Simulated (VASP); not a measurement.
# Ta (Fmmm) in VASP: further runs

Ta is run at these levels: PBEsol; tasks: single point.

All numbers are computed with VASP 6.6.1; they aren't measurements. Logs are shortened: lines on timing, memory, paths and dates and some standing lists are left out, and cuts for length are marked.

**1. The cell of the first run**

Symmetry: Fmmm, No. 69, orthorhombic system. The conventional cell has a = 3.303 Å, b = 4.495 Å, c = 4.846 Å, α = 90.00°, β = 90.00°, γ = 90.00°. Ta (site symmetry mmm) has 14 Ta at 2.79 to 3.30 Å within 3.7 Å.

**2. Single point, PBEsol (strain +0.0750 x Voigt [0, 0, 0, 0, 0, 1])**

INCAR reads:

```
SYSTEM = Ta
PREC = Accurate
ENCUT = 520
EDIFF = 1E-6
ISMEAR = 0
SIGMA = 0.15
LREAL = .False.
LASPH = .True.
NELM = 100
ALGO = Fast
ISIF = 2
LWAVE = .False.
LCHARG = .False.
GGA = PS
NBANDS = 12
```

KPOINTS reads:

```
regular mesh
0
Gamma
  20 20 20
  0 0 0
```

POSCAR reads:

```
Ta
1.0
   -1.5893570000      1.5893570000      1.6512800000
    1.5893570000     -1.5893570000      1.6512800000
    1.7132030000      1.7132030000     -1.6512800000
Ta
1
Direct
    0.0000000000      0.0000000000      0.0000000000
```

Potentials or basis: VASP PAW PBE potentials, release 64 (Ta_pv).

Launch:

```bash
$ cat potpaw_PBE.64/Ta_pv/POTCAR > POTCAR
$ mpirun -np 1 vasp_std > vasp.out
```

OUTCAR:

```text
SYSTEM = Ta
   PREC = Accurate
   ENCUT = 520
   EDIFF = 1E-6
   ISMEAR = 0
   LREAL = .False.
   LASPH = .True.
   NELM = 100
   ISIF = 2
   GGA = PS

 ion  position               nearest neighbor table
   1  0.000  0.000  0.000-

  LATTYP: Found a face centered orthorhombic cell.
 ALAT       =     3.3025600000
 B/A-ratio  =     1.3611805538
 C/A-ratio  =     1.4672465710

  Lattice vectors:

 A1 = (   3.3025600000,   0.1238460000,   0.0000000000)
 A2 = (   1.7132030000,   1.7132030000,   1.6512800000)
 A3 = (   1.5893570000,  -1.5893570000,   1.6512800000)

Analysis of symmetry for initial positions (statically):
=====================================================================
 Subroutine PRICEL returns:
 Original cell was already a primitive cell.

 Routine SETGRP: Setting up the symmetry group for a
 face centered orthorhombic supercell.

 Subroutine GETGRP returns: Found  8 space group operations
 (whereof  8 operations were pure point group operations)
 out of a pool of  8 trial point group operations.

The static configuration has the point symmetry D_2h.

Analysis of symmetry for dynamics (positions and initial velocities):
=====================================================================
 Subroutine PRICEL returns:
 Original cell was already a primitive cell.

 Routine SETGRP: Setting up the symmetry group for a
 face centered orthorhombic supercell.

 Subroutine GETGRP returns: Found  8 space group operations
 (whereof  8 operations were pure point group operations)
 out of a pool of  8 trial point group operations.

The dynamic configuration has the point symmetry D_2h.

 Subroutine INISYM returns: Found  8 space group operations
 (whereof  8 operations are pure point group operations),
 and found     1 'primitive' translations

----------------------------------------------------------------------------------------

                                     Primitive cell

  volume of cell :      17.9850

  direct lattice vectors                    reciprocal lattice vectors
    -1.589357000  1.589357000  1.651280000    -0.011370818  0.303221813  0.302795407
     1.589357000 -1.589357000  1.651280000     0.303221813 -0.011370818  0.302795407
     1.713203000  1.713203000 -1.651280000     0.291850995  0.291850995  0.000000000

  length of vectors
     2.789056648  2.789056648  2.932039338     0.428669829  0.428669829  0.412739635

  position of ions in fractional coordinates (direct lattice)
     0.000000000  0.000000000  0.000000000

  ion indices of the primitive-cell ions
   primitive index   ion index
                 1           1

----------------------------------------------------------------------------------------

 KPOINTS: regular mesh

Automatic generation of k-mesh.
 Grid dimensions read from file:
 generate k-points for:   20   20   20

 Generating k-lattice:

  Cartesian coordinates                     Fractional coordinates (reciprocal lattice)
    -0.000568541  0.015161091  0.015139770     0.050000000  0.000000000 -0.000000000
     0.015161091 -0.000568541  0.015139770     0.000000000  0.050000000 -0.000000000
     0.014592550  0.014592550  0.000000000     0.000000000  0.000000000  0.050000000

  Length of vectors
     0.021433491  0.021433491  0.020636982

  Shift w.r.t. Gamma in fractional coordinates (k-lattice)
     0.000000000  0.000000000  0.000000000

 Subroutine IBZKPT returns following result:
 ===========================================

 Found   1166 irreducible k-points:

 Following reciprocal coordinates:
            Coordinates               Weight
  0.000000  0.000000  0.000000      1.000000
  0.050000  0.000000 -0.000000      8.000000
  0.100000 -0.000000 -0.000000      8.000000
  0.150000 -0.000000 -0.000000      8.000000
  0.200000 -0.000000 -0.000000      8.000000
  0.250000 -0.000000  0.000000      8.000000
[... 16 lines left out ...]
 -0.400000  0.050000 -0.000000      8.000000
 -0.350000  0.050000  0.000000      8.000000
 [... further k-points ...]
   k-points           NKPTS =   1166   k-points in BZ     NKDIM =   1166   number of bands    NBANDS=     12
   number of dos      NEDOS =    301   number of ions     NIONS =      1
   total plane-waves  NPLWV =  13824
   dimension x,y,z NGX =    24 NGY =   24 NGZ =   24
   dimension x,y,z NGXF=    48 NGYF=   48 NGZF=   48
   ions per type =               1
   NGX,Y,Z   is equivalent  to a cutoff of  14.31, 14.31, 13.61 a.u.
   NGXF,Y,Z  is equivalent  to a cutoff of  28.61, 28.61, 27.22 a.u.
 SYSTEM =  Ta
   PREC   = accura    normal or accurate (medium, high low for compatibility)
   ISTART =      0    job   : 0-new  1-cont  2-samecut
   ICHARG =      2    charge: 1-file 2-atom 10-const
   ISPIN  =      1    spin polarized calculation?
   LNONCOLLINEAR =      F non collinear calculations
   LSORBIT =      F    spin-orbit coupling
   LASPH  =      T    aspherical Exc in radial PAW
   ENCUT  =  520.0 eV  38.22 Ry    6.18 a.u.   5.19  5.19  5.45*2*pi/ulx,y,z
   NELM   =    100;   NELMIN=  2; NELMDL= -5     # of ELM steps
   EDIFF  = 0.1E-05   stopping-criterion for ELM
   LREAL  =      F    real-space projection
   EDIFFG = 0.1E-04   stopping-criterion for IOM
   NSW    =      0    number of steps for IOM
   IBRION =     -1    ionic relax: 0-MD 1-quasi-New 2-CG
   NFREE  =      0    steps in history (QN), initial steepest desc. (CG)
   ISIF   =      2    stress and relaxation
   ISYM   =      2    0-nonsym 1-usesym 2-fastsym
   POTIM  = 0.5000    time-step for ionic-motion
   TEBEG  =    0.0;   TEEND  =   0.0 temperature during run
   PSTRESS=    0.0 pullay stress
   NELECT =      11.0000    total number of electrons
   NUPDOWN=      -1.0000    fix difference up-down
   EMIN   =  10.00;   EMAX   =-10.00  energy-range for DOS
   EFERMI =   0.00;   METHOD = LEGACY
   ISMEAR =     0;   SIGMA  =   0.15  broadening in eV -4-tet -1-fermi 0-gaus
   EFERMI_NEDOS =   21; number of points for ismear=-14 and -15
   IALGO  =     68    algorithm
   IMIX   =      4    mixing-type and parameters
     AMIX     =   0.40;   BMIX     =  1.00
     AMIX_MAG =   1.60;   BMIX_MAG =  1.00
  volume/ion in A,a.u.               =      17.99       121.37
  Fermi-wavevector in a.u.,A,eV,Ry     =   1.389639  2.626037 26.274172  1.931097
  Thomas-Fermi vector in A             =   2.513651
   LORBIT       =      0    0 simple, 1 ext, 2 COOP (PROOUT), +10 PAW based schemes
   GGA     = PS    functional components
   LHFCALC =     F    Hartree Fock is set to
   AEXX    =    0.0000 exact exchange contribution
   IVDW    =     0    specifies the selected vdW correction
   LEPSILON=     F    determine dielectric tensor
   LRPA    =     F    only Hartree local field effects (RPA)
 non-spin polarized calculation
 RMM-DIIS sequential band-by-band and
 Gauss-broadening in eV      SIGMA  =   0.15
  energy-cutoff  :      520.00
  volume of cell :       17.99
 maximum number of plane-waves:       498
 NGX is ok and might be reduce to    24

 number of electron      11.0000002 magnetization

 Free energy of the ion-electron system (eV)
  ---------------------------------------------------
  ext. energy  EPLUGINS =         0.00000000
  ---------------------------------------------------
  free energy    TOTEN  =       -12.53283530 eV

  energy without entropy =      -12.51692798  energy(sigma->0) =      -12.52488164

 E-fermi :   5.3294     XC(G=0): -12.7310

 val. band max:        5.3278530662   @ k =  -0.1500   0.3000   0.1500
 cond. band min:       5.3302564758   @ k =  -0.1000  -0.3000   0.2000
 fundamental gap:      0.0024034097
 Fermi energy:         5.3294131532

 k-point     1 :       0.0000    0.0000    0.0000
  band No.  band energies     occupation
      1     -27.7925      2.00000
      2     -27.6637      2.00000
      3     -27.5632      2.00000
      4      -2.5963      2.00000
      5       5.4519      0.24818
      6       5.8861      0.00000
      7       6.6648      0.00000
      8       9.3604      0.00000
      9       9.5543      0.00000
     10      19.6930      0.00000
     11      20.4166      0.00000
     12      21.1156      0.00000

 k-point     2 :       0.0500    0.0000   -0.0000
  band No.  band energies     occupation
      1     -27.8030      2.00000
      2     -27.6813      2.00000
      3     -27.5772      2.00000
      4      -2.4833      2.00000
      5       5.4621      0.21111
      6       5.9098      0.00000
      7       6.6506      0.00000
      8       9.2569      0.00000
      9       9.5257      0.00000
     10      19.8887      0.00000
     11      20.6279      0.00000
     12      21.3144      0.00000

 k-point     3 :       0.1000   -0.0000   -0.0000
  band No.  band energies     occupation
      1     -27.8445      2.00000
      2     -27.7372      2.00000
      3     -27.6015      2.00000
      4      -2.1536      2.00000
      5       5.4221      0.38223
      6       5.9481      0.00000
      7       6.6982      0.00000
      8       8.9981      0.00000
      9       9.4933      0.00000
     10      20.3334      0.00000
     11      21.2509      0.00000
     12      21.8880      0.00000

 k-point     4 :       0.1500   -0.0000   -0.0000
  band No.  band energies     occupation
      1     -27.9495      2.00000
      2     -27.8016      2.00000
      3     -27.6186      2.00000
      4      -1.6373      2.00000
      5       5.2664      1.44748
      6       5.8122      0.00001
      7       7.0449      0.00000
      8       8.7724      0.00000
      9       9.4871      0.00000
     10      20.0155      0.00000
     11      20.7801      0.00000
     12      22.1807      0.00000

 k-point     5 :       0.2000   -0.0000   -0.0000
  band No.  band energies     occupation
      1     -28.1139      2.00000
      2     -27.8564      2.00000
      3     -27.6294      2.00000
      4      -0.9885      2.00000
      5       5.0171      1.99676
      6       5.5123      0.08472
      7       7.7002      0.00000
      8       8.7144      0.00000
      9       9.5265      0.00000
     10      20.0120      0.00000
     11      20.9271      0.00000
     12      22.8616      0.00000
[... 228 lines left out ...]
      1     -28.8780      2.00000
      2     -28.0794      2.00000
      3     -27.6685      2.00000
      4       1.0389      2.00000
      5       3.7960      2.00000
      6       6.7026      0.00000
      7       9.1974      0.00000
      8      10.2808      0.00000
      9      13.0570      0.00000
     10      17.2157      0.00000
     11      17.4939      0.00000
     12      22.2721      0.00000

 k-point    22 :      -0.4500    0.0500    0.0000
  band No.  band energies     occupation
      1     -28.8334      2.00000
      2     -28.0602      2.00000
      3     -27.6664      2.00000
      4       1.0286      2.00000
      5       3.8798      2.00000
      6       6.1974      0.00000
      7       9.2486      0.00000
      8      10.1400      0.00000
      9      12.5263      0.00000
     10      17.6744      0.00000
     11      17.9500      0.00000
     12      20.0359      0.00000

 k-point    23 :      -0.4000    0.0500   -0.0000
  band No.  band energies     occupation
      1     -28.7376      2.00000
      2     -28.0267      2.00000
      3     -27.6638      2.00000
      4       0.9379      2.00000
      5       4.0451      2.00000
      6       5.5816      0.01742
      7       9.1524      0.00000
      8       9.9703      0.00000
      9      11.5903      0.00000
     10      18.3298      0.00000
     11      18.9235      0.00000
     12      20.0470      0.00000

 k-point    24 :      -0.3500    0.0500    0.0000
  band No.  band energies     occupation
      1     -28.5978      2.00000
      2     -27.9828      2.00000
      3     -27.6606      2.00000
      4       0.6570      2.00000
      5       4.2856      2.00000
      6       5.1683      1.87131
      7       8.9176      0.00000
      8       9.7800      0.00000
      9      10.5131      0.00000
     10      19.1927      0.00000
     11      19.9349      0.00000
     12      20.3104      0.00000

 [... further k-points ...]

------------------------ aborting loop because EDIFF is reached ----------------------------------------

  FORCE on cell =-STRESS in cart. coord.  units (eV):
  Direction    XX          YY          ZZ          XY          YZ          ZX
  --------------------------------------------------------------------------------------
  -------------------------------------------------------------------------------------
  Total       -0.3673028     -0.3673028     -0.2886026     -0.5594040      0.0000000      0.0000000
  in kB      -32.7207919    -32.7207919    -25.7098702    -49.8339309      0.0000000      0.0000000
  external PRESSURE =     -30.3838180 kB  Pullay stress =       0.0000000 kB

 VOLUME and BASIS-vectors are now :
 -----------------------------------------------------------------------------
  energy-cutoff  :      520.00
  volume of cell :       17.99
      direct lattice vectors                 reciprocal lattice vectors
    -1.589357000  1.589357000  1.651280000    -0.011370818  0.303221813  0.302795407
     1.589357000 -1.589357000  1.651280000     0.303221813 -0.011370818  0.302795407
     1.713203000  1.713203000 -1.651280000     0.291850995  0.291850995  0.000000000

 POSITION                                       TOTAL-FORCE (eV/Angst)
 -----------------------------------------------------------------------------------
      0.00000      0.00000      0.00000         0.000000     -0.000000      0.000000
 -----------------------------------------------------------------------------------
    total drift:                               -0.000000      0.000000      0.000000

  FREE ENERGIE OF THE ION-ELECTRON SYSTEM (eV)
  ---------------------------------------------------
  free  energy   TOTEN  =       -12.5328352975 eV

  energy  without entropy=      -12.5169279820  energy(sigma->0) =      -12.52488164
```

It took 72 s on 1 thread of Intel Xeon 6975P-C (Granite Rapids), shared host; peak memory 0.34 GiB.

What came out:

* Free energy: -12.5328 eV
* Pressure: -3.0 GPa
* Band gap on the k mesh: zero (an odd number of electrons rules out a gap without spin polarisation)

Stress tensor (GPa, compression positive):
```
-3.27 -4.98  0.00
-4.98 -3.27  0.00
 0.00  0.00 -2.57
```

Caveat: the cell differs from its parent crystal (strain +0.0750 x Voigt [0, 0, 0, 0, 0, 1]); the cell stands under tension; the PAW data sets were made with another functional, which shifts forces and pressure a little; spin-orbit coupling is left out, which moves the levels of the heavy elements.

**3. Single point, PBEsol (strain -0.0500 x Voigt [0, 0, 0, 0, 0, 1])**

INCAR reads:

```
PREC = Accurate ; ENCUT = 520
EDIFF = 1E-6 ; ISMEAR = 0
SIGMA = 0.15 ; LREAL = False
LASPH = True ; NELM = 80
ALGO = Fast ; ISIF = 2
LWAVE = False ; LCHARG = True
GGA = PS ; LELF = True
LVHAR = True ; NBANDS = 12
```

KPOINTS reads:

```
regular mesh
0
Gamma
  20 20 20
```

POSCAR reads:

```
Ta
1.0
   -1.6925620000      1.6925620000      1.6512800000
    1.6925620000     -1.6925620000      1.6512800000
    1.6099980000      1.6099980000     -1.6512800000
Ta
1
Direct
    0.0000000000      0.0000000000      0.0000000000
```

Potentials or basis: VASP PAW PBE potentials, release 64 (Ta_pv).

Launch:

```bash
$ cat potpaw_PBE.64/Ta_pv/POTCAR > POTCAR
$ mpirun -np 1 vasp_std > vasp.out
```

It took 73 s on 1 thread of Intel Xeon 6975P-C (Granite Rapids), shared host; peak memory 0.34 GiB.

The run converged. Its results:

```yaml
Free_energy: -12.5448 eV
Pressure: -3.4 GPa
Band_gap_on_the_k_mesh: zero (an odd number of electrons rules out a gap without spin polarisation)
```

Stress tensor (GPa, compression positive):
```
-3.49  3.63  0.00
 3.63 -3.49  0.00
 0.00  0.00 -3.14
```

Levels at points of the mesh, in eV from the Fermi level:
```tsv
k point	band 2	band 3	band 4	band 5	band 6	band 7	band 8	band 9	band 10	band 11
(0.00, 0.00, 0.00)	-33.01	-32.94	-7.92	0.32	0.65	1.13	4.01	4.10	14.59	15.07
(0.50, 0.00, 0.00)	-33.40	-33.00	-4.38	-1.56	1.63	3.90	4.90	7.75	11.80	11.94
(0.50, 0.50, 0.00)	-33.32	-32.96	-4.45	-1.67	1.25	4.24	5.30	7.51	11.11	12.36
(0.00, 0.00, 0.50)	-33.47	-33.07	-4.34	-1.45	2.02	3.57	4.50	8.18	11.62	12.36
(0.50, 0.50, 0.50)	-33.84	-33.76	-3.82	-3.79	6.32	6.80	7.41	8.42	8.67	8.98
```

Caveat: the cell differs from its parent crystal (strain -0.0500 x Voigt [0, 0, 0, 0, 0, 1]); the cell stands under tension; the PAW data sets were made with another functional, which shifts forces and pressure a little; spin-orbit coupling is left out, which moves the levels of the heavy elements.

(Continued in part 2 of 2.)
